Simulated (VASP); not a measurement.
Runs of VASP 6.6.1 on AlGaN2. The structure is that of space group P-4m2 (No. 115), or close to it. The cells are those of the table. 

```tsv
cell	gap on the mesh (eV)	pressure (GPa)	largest force (eV/Å)
atoms relaxed from a = 3.265, b = 3.265, c = 3.831 Å, 4 atoms	3.14	6.6	-
atoms relaxed from a = 2.939, b = 2.939, c = 4.530 Å, 4 atoms	2.94	21.1	-
atoms relaxed from a = 3.295, b = 3.295, c = 4.233 Å, 4 atoms	2.44	-13.6	0.01
atoms relaxed from a = 3.101, b = 3.101, c = 4.779 Å, 4 atoms	(a)	-13.2	0.01
```

Alike in all rows: task relaxation of the atoms; level LDA; potentials or basis VASP PAW LDA potentials, release 64 (Al, Ga_d, N); no spin polarisation; k mesh 8 × 8 × 6; cutoff (eV) 520; smearing gaussian 0.05 eV.

Problem. Estimate the missing entries.

Solution. (a) 2.31.

A k mesh can miss the band edges, and the runs leave out spin-orbit coupling on Ga.

Cost: 4 timed runs behind this (LDA relaxation; inputs of 4 atoms) took 23 to 72 s of wall time each, on one MPI rank of Intel Xeon 6975P-C (Granite Rapids) or Intel Xeon Platinum 8259CL (Skylake/Cascade Lake). The hosts were shared with other jobs.
